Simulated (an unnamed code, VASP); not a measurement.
**AlNi2: VASP beside the unnamed code**

POSCAR

```
AlNi2
1.0
    3.9740030242      0.0000000000      0.0000000000
   -1.9870015121      3.4415875737      0.0000000000
    0.0000000000      0.0000000000      4.9042588200
Al Ni
2 4
Direct
    0.3333333333      0.6666666667      0.1898740600
    0.6666666667      0.3333333333      0.8101259400
    0.3333333333      0.6666666667      0.6851100400
    0.6666666667      0.3333333333      0.3148899600
    0.0000000000      0.0000000000      0.5000000000
    0.0000000000      0.0000000000      0.0000000000
```

INCAR.step1

```
  PREC = Accurate
  ENCUT = 520
  ISMEAR = 0
  SIGMA = 0.01
  LREAL = F
  LASPH = T
  NELM = 100
  NBANDS = 32
  GGA = PE
  ALGO = Normal
  EDIFF = 1E-4
  LWAVE = T
  LCHARG = F
```

The input INCAR.step2:

```
  PREC = Accurate
  ENCUT = 520
  EDIFF = 1E-6
  ISMEAR = 0
  SIGMA = 0.01
  LREAL = F
  LASPH = T
  NELM = 100
  ALGO = Normal
  ISIF = 2
  LWAVE = F
  LCHARG = T
  METAGGA = R2SCAN
  LMIXTAU = T
  LELF = T
  LVHAR = T
  NBANDS = 32
  ISTART = 1
```

File KPOINTS:

```
Automatic mesh
0
Gamma
  6 6 4
```

Input for the unnamed code:

```yaml
crystal:
  lattice:
    - [3.9740030242, 0.0, 0.0]
    - [-1.9870015121, 3.4415875737, 0.0]
    - [0.0, 0.0, 4.90425882]
  atoms:
    - { symbol: Al, position: [0.3333333333, 0.6666666667, 0.18987406] }
    - { symbol: Al, position: [0.6666666667, 0.3333333333, 0.81012594] }
    - { symbol: Ni, position: [0.3333333333, 0.6666666667, 0.68511004] }
    - { symbol: Ni, position: [0.6666666667, 0.3333333333, 0.31488996] }
    - { symbol: Ni, position: [0.0, 0.0, 0.5] }
    - { symbol: Ni, position: [0.0, 0.0, 0.0] }
basis:
  ecutwfc: 500
kpoints:
  mp_grid: { grid: [6, 6, 4] }
hamiltonian:
  xc: r2scan
scf:
  occupations: { method: gaussian, width: 0.01 }
output:
  forces: true
  stress: true
  eigenvalues: true
```

Alike in both runs: task single point; functional r2SCAN; k mesh 6 × 6 × 4; occupations gaussian, width 0.01 eV; no spin polarisation.

|  | VASP | unnamed code |
| --- | --- | --- |
| version | VASP 6.6.1 | unnamed code |
| potentials or method | VASP PAW PBE potentials, release 64 (Al, Ni) | scalar-relativistic, plane waves, PAW |
| plane-wave cutoff (eV) | 520 | 500 |
| valence electrons in the cell | 46 | 78 |

VASP gave:

* gap on the k mesh at the Fermi level (eV): none
* pressure (GPa): 0.7
* traceless stress, the component that is largest in VASP (GPa): 0.32
* rms of the force components (eV/Å): 0.009

Problem. Estimate the unnamed code's values.

Solution. gap on the k mesh at the Fermi level (eV): none; pressure (GPa): 0.7; traceless stress, the component that is largest in VASP (GPa): 0.32; rms of the force components (eV/Å): 0.008.

VASP's potentials were made for PBE, not for r2SCAN. Atom by atom the forces differ by 0.002 eV/Å (rms over components). A gap of «none» marks a metal or a gap that the smearing closes. VASP's potentials hold 46 valence electrons a cell and the unnamed code's 78, so a difference there can come from the potentials and not from the codes.

Cost of the runs:

|  | VASP | unnamed code |
| --- | --- | --- |
| wall time | not given | 10 s |
| run on | 1 core | 1 thread |
| processor | Intel Xeon 8259CL | Intel Xeon Platinum 8488C (Sapphire Rapids) |
| launch command | `mpirun -np 1 vasp_std > vasp.out` | `dft run input.yaml --threads 1 --pin off --max-ram 2560MiB --backend cpu --events-out ev --progress --plain --runs-dir out` |

Each run was timed once on a shared host, so it is rough. A run may also have computed things that aren't shown. The unnamed code was a development build.
